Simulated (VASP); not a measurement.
# Bi (R-3m) in VASP: further runs, part 2 of 2

VASP 6.6.1.

## Step 4: Single point, LDA

This run uses another cell than the first one, of 34.37 Å³/atom.

INCAR

```
ALGO = Normal
EDIFF = 1E-6
ENCUT = 520
GGA = CA
ISIF = 2
ISMEAR = -1
LASPH = T
LCHARG = F
LREAL = F
LWAVE = F
NBANDS = 22
NELM = 80
PREC = Accurate
SIGMA = 0.05
```

KPOINTS

```
k-points
0
Gamma
  7 7 7
```

POSCAR

```
Bi
1.0
    2.2522814206      1.3003552845      3.9115696734
   -2.2522814206      1.3003552845      3.9115696734
    0.0000000000     -2.6007105690      3.9115696734
Bi
2
Direct
    0.7660000000      0.7660000000      0.7660000000
    0.2340000000      0.2340000000      0.2340000000
```

Potentials or basis: VASP PAW LDA potentials, release 64 (Bi_d).

Run with:

```
$ cat potpaw_LDA.64/Bi_d/POTCAR > POTCAR
$ mpirun -np 1 vasp_std > vasp.out
```

OUTCAR:

```text
EDIFF = 1E-6
   ENCUT = 520
   GGA = CA
   ISIF = 2
   ISMEAR = -1
   LASPH = T
   LREAL = F
   NELM = 80
   PREC = Accurate

 ion  position               nearest neighbor table
   1  0.766  0.766  0.766-   2 3.04   2 3.04   2 3.04   2 3.49   2 3.49   2 3.49
   2  0.234  0.234  0.234-   1 3.04   1 3.04   1 3.04   1 3.49   1 3.49   1 3.49

  LATTYP: Found a trigonal (rhomboedric) cell.
 ALAT       =     4.6972409746
 COS(alpha) =     0.5401781303

  Lattice vectors:

 A1 = (   2.2522814206,   1.3003552845,   3.9115696734)
 A2 = (  -2.2522814206,   1.3003552845,   3.9115696734)
 A3 = (   0.0000000000,  -2.6007105690,   3.9115696734)

Analysis of symmetry for initial positions (statically):
=====================================================================
 Subroutine PRICEL returns:
 Original cell was already a primitive cell.

 Routine SETGRP: Setting up the symmetry group for a
 trigonal (rhombohedral) supercell.

 Subroutine GETGRP returns: Found 12 space group operations
 (whereof 12 operations were pure point group operations)
 out of a pool of 12 trial point group operations.

The static configuration has the point symmetry D_3d.

Analysis of symmetry for dynamics (positions and initial velocities):
=====================================================================
 Subroutine PRICEL returns:
 Original cell was already a primitive cell.

 Routine SETGRP: Setting up the symmetry group for a
 trigonal (rhombohedral) supercell.

 Subroutine GETGRP returns: Found 12 space group operations
 (whereof 12 operations were pure point group operations)
 out of a pool of 12 trial point group operations.

The dynamic configuration has the point symmetry D_3d.

 Subroutine INISYM returns: Found 12 space group operations
[... 107 lines left out ...]
   PSTRESS=    0.0 pullay stress
   NELECT =      30.0000    total number of electrons
   NUPDOWN=      -1.0000    fix difference up-down
   EMIN   =  10.00;   EMAX   =-10.00  energy-range for DOS
   EFERMI =   0.00;   METHOD = LEGACY
   ISMEAR =    -1;   SIGMA  =   0.05  broadening in eV -4-tet -1-fermi 0-gaus
   EFERMI_NEDOS =   21; number of points for ismear=-14 and -15
   IALGO  =     38    algorithm
   IMIX   =      4    mixing-type and parameters
     AMIX     =   0.40;   BMIX     =  1.00
     AMIX_MAG =   1.60;   BMIX_MAG =  1.00
  volume/ion in A,a.u.               =      34.37       231.93
  Fermi-wavevector in a.u.,A,eV,Ry     =   1.241804  2.346669 20.981220  1.542076
  Thomas-Fermi vector in A             =   2.376186
   LORBIT       =      0    0 simple, 1 ext, 2 COOP (PROOUT), +10 PAW based schemes
   GGA     = CA    functional components
   LHFCALC =     F    Hartree Fock is set to
   AEXX    =    0.0000 exact exchange contribution
   IVDW    =     0    specifies the selected vdW correction
   LEPSILON=     F    determine dielectric tensor
   LRPA    =     F    only Hartree local field effects (RPA)
 non-spin polarized calculation
  energy-cutoff  :      520.00
  volume of cell :       68.74
 maximum number of plane-waves:      1883
   NGX = 17   NGY = 17   NGZ = 17

 number of electron      30.0000002 magnetization

 Free energy of the ion-electron system (eV)
  ---------------------------------------------------
  ext. energy  EPLUGINS =         0.00000000
  ---------------------------------------------------
  free energy    TOTEN  =        -9.14178791 eV

  energy without entropy =       -9.14052846  energy(sigma->0) =       -9.14115818

 E-fermi :   6.2589     XC(G=0):  -9.9065

 val. band max:        6.0971059949   @ k =   0.4286   0.2857   0.2857
 cond. band min:       6.3775319014   @ k =   0.4286   0.0000   0.0000
 fundamental gap:      0.2804259065
 Fermi energy:         6.2589206373

 k-point     1 :       0.0000    0.0000    0.0000
  band No.  band energies     occupation
      1     -16.5650      2.00000
      2     -16.5650      2.00000
      3     -16.3987      2.00000
      4     -16.3987      2.00000
      5     -16.3816      2.00000
      6     -16.1974      2.00000
[... 589 lines left out ...]
     21      14.5999      0.00000
     22      15.3545      0.00000

 [... further k-points ...]

------------------------ aborting loop because EDIFF is reached ----------------------------------------

  FORCE on cell =-STRESS in cart. coord.  units (eV):
  Direction    XX          YY          ZZ          XY          YZ          ZX
  --------------------------------------------------------------------------------------
  -------------------------------------------------------------------------------------
  Total       -0.1740687     -0.1740687     -0.3247267      0.0000000      0.0000000      0.0000000
  in kB       -4.0573666     -4.0573666     -7.5690528      0.0000000      0.0000000      0.0000000
  external PRESSURE =      -5.2279287 kB  Pullay stress =       0.0000000 kB

 VOLUME and BASIS-vectors are now :
 -----------------------------------------------------------------------------
  energy-cutoff  :      520.00
  volume of cell :       68.74
      direct lattice vectors                 reciprocal lattice vectors
     2.252281421  1.300355284  3.911569673     0.221997125  0.128170100  0.085217281
    -2.252281421  1.300355284  3.911569673    -0.221997125  0.128170100  0.085217281
     0.000000000 -2.600710569  3.911569673     0.000000000 -0.256340200  0.085217281

 POSITION                                       TOTAL-FORCE (eV/Angst)
 -----------------------------------------------------------------------------------
      0.00000      0.00000      8.98879         0.000000     -0.000000     -0.161759
      0.00000      0.00000      2.74592         0.000000      0.000000      0.161759
 -----------------------------------------------------------------------------------
    total drift:                               -0.000000      0.000000     -0.000000

  FREE ENERGIE OF THE ION-ELECTRON SYSTEM (eV)
  ---------------------------------------------------
  free  energy   TOTEN  =        -9.1417879074 eV

  energy  without entropy=       -9.1405284580  energy(sigma->0) =       -9.14115818
```

OSZICAR:

```text
N       E                     dE             d eps       ncg     rms          rms(c)
DAV:   1     0.309796416032E+03    0.30980E+03   -0.16203E+04  1936   0.165E+03
DAV:   2     0.177758315045E+02   -0.29202E+03   -0.28456E+03  1954   0.440E+02
DAV:   3    -0.822505560074E+01   -0.26001E+02   -0.25711E+02  2350   0.145E+02
DAV:   4    -0.912368651910E+01   -0.89863E+00   -0.89830E+00  2376   0.298E+01
DAV:   5    -0.916505819315E+01   -0.41372E-01   -0.41371E-01  2840   0.569E+00    0.109E+00
DAV:   6    -0.914918424279E+01    0.15874E-01   -0.19587E-02  2534   0.145E+00    0.631E-01
DAV:   7    -0.914182274679E+01    0.73615E-02   -0.12926E-02  2454   0.121E+00    0.103E-01
DAV:   8    -0.914178199641E+01    0.40750E-04   -0.14614E-03  2266   0.450E-01    0.179E-02
DAV:   9    -0.914178829489E+01   -0.62985E-05   -0.67656E-05  2990   0.655E-02    0.889E-03
DAV:  10    -0.914178790738E+01    0.38751E-06   -0.30194E-06  1980   0.117E-02
   1 F= -.91417879E+01 E0= -.91411582E+01  d E =-.125945E-02
```

stdout:

```text
POSCAR found type information on POSCAR Bi
 POSCAR found :  1 types and       2 ions
 scaLAPACK will be used
 LDA part: xc-table for (Slater(with rela. corr.)+CA(PZ))
 , standard interpolation
 POSCAR, INCAR and KPOINTS ok, starting setup
 FFT: planning ... GRIDC
 FFT: planning ... GRID_SOFT
 FFT: planning ... GRID
 WAVECAR not read
 entering main loop
```

Wall time 82 s (1 thread of Intel Xeon 8259CL, shared host); peak memory 0.2 GiB.

Results:

| Item | Value |
| --- | --- |
| Free energy | -9.1418 eV |
| Pressure | -0.5 GPa |
| Largest force | 0.162 eV/Å |

Forces in eV/Å, atoms in the order of the input:
```
Bi   0.000  0.000 -0.162
Bi   0.000  0.000  0.162
```

Stress tensor (GPa, compression positive):
```
-0.41  0.00  0.00
 0.00 -0.41  0.00
 0.00  0.00 -0.76
```

Levels at points of the mesh, in eV from the Fermi level:
```
           k point  band 13  band 14  band 15  band 16  band 17  band 18
(0.00, 0.00, 0.00)    -1.43    -1.16    -1.16     2.61     3.09     3.09
```

Caveat: spin-orbit coupling is left out, which moves the levels of the heavy elements.

## Step 5: The runs side by side

```csv
cell,pressure (GPa),largest force (eV/Å)
"a = 4.632 Å, angles 57.3°, 2 atoms",1.8,0.37
"a = 4.665 Å, angles 57.3°, 2 atoms",0.6,0.26
"a = 4.697 Å, angles 57.3°, 2 atoms",-0.5,0.16
```

Alike in all rows: task single point; level LDA; potentials or basis VASP PAW LDA potentials, release 64 (Bi_d); no spin polarisation; k mesh 7 × 7 × 7; cutoff (eV) 520; smearing fermi-dirac 0.05 eV.

Caveats: spin-orbit coupling is left out, which moves the levels of the heavy elements.

Absolute energies hang on the potentials; compare differences alone.
